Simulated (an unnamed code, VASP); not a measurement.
TiAl in VASP and in the unnamed code

```
CELL_PARAMETERS angstrom
0.00000 -3.15647 0.00000
0.00000 0.00000 -3.15647
15.46942 0.00000 0.00000
ATOMIC_POSITIONS crystal
Ti 0.00000 0.00000 0.15302
Ti 0.00000 0.00000 0.35707
Ti 0.00000 0.00000 0.56112
Al 0.50000 0.50000 0.05100
Al 0.50000 0.50000 0.25505
Al 0.50000 0.50000 0.45909
```

Alike in both runs: task single point; functional PBEsol; k mesh 19 × 19 × 7; occupations gaussian, width 0.15 eV; no spin polarisation.

```csv
,VASP,unnamed code
version,VASP 6.6.1,unnamed code
potentials or method,"VASP PAW PBE potentials, release 64 (Ti_sv, Al)","scalar-relativistic, plane waves, PAW"
plane-wave cutoff (eV),550,420
valence electrons in the cell,45,45
```

```tsv
	VASP	unnamed code	unnamed code less VASP
gap on the k mesh at the Fermi level (eV)	none	none	-
rms of the force components (eV/Å)	0.211	0.212	+0.0008
```

VASP's potentials were made for PBE, not for PBEsol. Atom by atom the forces differ by 0.003 eV/Å (rms over components). A gap of «none» marks a metal or a gap that the smearing closes.

Time and hardware:

|  | VASP | unnamed code |
| --- | --- | --- |
| wall time | not given | 52 s |
| run on | 4 cores (one MPI rank each) | 2 threads |
| processor | Intel Xeon Platinum 8488C (Sapphire Rapids) | Arm Neoverse V1 |
| launch command | `mpirun -np 4 vasp_std > vasp.out` | `dft run input.yaml --threads 2 --pin off --max-ram 5120MiB --backend cpu --events-out ev --progress --plain --runs-dir out` |

Each time is that of a single run on a shared host, so it is rough. A run may also have computed things that aren't shown. The unnamed code was a development build.
